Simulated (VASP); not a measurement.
Set up this calculation in VASP 6.6.1, as the native input.

```yaml
Task: single point
Functional: r2SCAN
Potentials_or_basis: VASP PAW PBE potentials, release 64 (B_h, N_h)
Cutoff: 1460 eV
k_mesh: 12 × 12 × 12
Occupations: gaussian, width 0.01 eV
Spin: no spin polarisation
Dipole_correction: no
Further_INCAR_settings: ALGO = Normal; EDIFF = 1e-06; NBANDS = 11
```

BN:

```
B N
1.0
     0.00000    1.80483    1.80483
     1.87702    0.00000    1.80483
     1.87702    1.80483    0.00000
B N
1 1
Direct
  0.00000 0.00000 0.00000
  0.25000 0.25000 0.25000
```

This cell differs from its parent crystal: uniaxial x strain +4.0%.

The input as run:

POSCAR

```
BN
1.0
    0.0000000000      1.8048254497      1.8048254497
    1.8770184676      0.0000000000      1.8048254497
    1.8770184676      1.8048254497      0.0000000000
B N
1 1
Direct
    0.0000000000      0.0000000000      0.0000000000
    0.2500000000      0.2500000000      0.2500000000
```

INCAR.step1

```
ALGO = Normal ; EDIFF = 1E-5
ENCUT = 1460 ; GGA = PE
GGA_COMPAT = F ; ISMEAR = 0
LASPH = T ; LCHARG = F
LREAL = F ; LWAVE = T
NBANDS = 11 ; NELM = 120
PREC = Accurate ; SIGMA = 0.01
```

INCAR.step2

```
ALGO = Normal ; EDIFF = 1E-6
ENCUT = 1460 ; GGA_COMPAT = F
ISIF = 2 ; ISMEAR = 0
ISTART = 1 ; LASPH = T
LCHARG = F ; LMIXTAU = T
LREAL = F ; LWAVE = F
METAGGA = R2SCAN ; NBANDS = 11
NELM = 120 ; PREC = Accurate
SIGMA = 0.01
```

KPOINTS

```
k-points
0
Gamma
  12 12 12
```

Potentials or basis: VASP PAW PBE potentials, release 64 (B_h, N_h).

The run is started by

```console
$ cat potpaw_PBE.64/B_h/POTCAR potpaw_PBE.64/N_h/POTCAR > POTCAR
$ cp INCAR.step1 INCAR
$ mpirun -np 1 vasp_std > vasp.out
$ cp INCAR.step2 INCAR
$ mpirun -np 1 vasp_std > vasp.out
```

It gave:

```json
{"Pressure": "-14.7 GPa", "Band gap on the k mesh": "4.59 eV (least direct gap 9.16 eV)"}
```

Caveat: the cell differs from its parent crystal (uniaxial x strain +4.0%); the stress differs along the axes, from -32 to -6 GPa; the PAW data sets were made with another functional, which shifts forces and pressure a little.

Run time: 76 s on 1 thread of Intel(R) Xeon(R) 6975P-C (Granite Rapids), on a shared host, peak memory 0.24 GiB.
